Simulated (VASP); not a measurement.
Crystal: ZnSe.

```xyz
2
Lattice="0.0000 2.8338 2.8338 2.8338 0.0000 2.8338 2.8338 2.8338 0.0000" Properties=species:S:1:pos:R:3 pbc="T T T"
Zn    0.0000    0.0000    0.0000
Se    1.4169    1.4169    1.4169
```

| Property | Result |
| --- | --- |
| Program | VASP 6.6.1 |
| Task | relaxation of cell and atoms |
| Functional | LDA |
| Potentials or basis | VASP PAW LDA potentials, release 64 (Zn, Se) |
| Cutoff | 500 eV |
| k mesh | 8 × 8 × 8 |
| Occupations | gaussian, width 0.02 eV |
| Spin | no spin polarisation |

At the start: pressure -3.1 GPa; volume 22.76 Å³/atom.

Problem. Where does the relaxation end?

Solution. Over 3 steps the energy falls by 10.8 meV/atom and the volume is 21.68 Å³/atom (-4.7 %); space group F-43m (No. 216, to 0.1 Å) before and after.

The path:
```csv
step,energy change (eV),largest force (eV/Å),pressure (GPa),volume (Å³)
1,0.0000,0.0000,-3.10,45.51
2,-0.0191,0.0000,1.17,42.68
3,-0.0216,0.0000,0.00,43.36
```

Final structure:
```
CELL_PARAMETERS angstrom
0.00000 2.78848 2.78848
2.78848 0.00000 2.78848
2.78848 2.78848 0.00000
ATOMIC_POSITIONS crystal
Zn 0.00000 0.00000 0.00000
Se 0.25000 0.25000 0.25000
```

Cost: the LDA cell relaxation behind this (2 atoms in its input) took 37 s of wall time on one MPI rank of Intel Xeon 8481C. Launch command: `mpirun -np 1 vasp_std > vasp.out`. The host was shared with other jobs, which can slow a run.
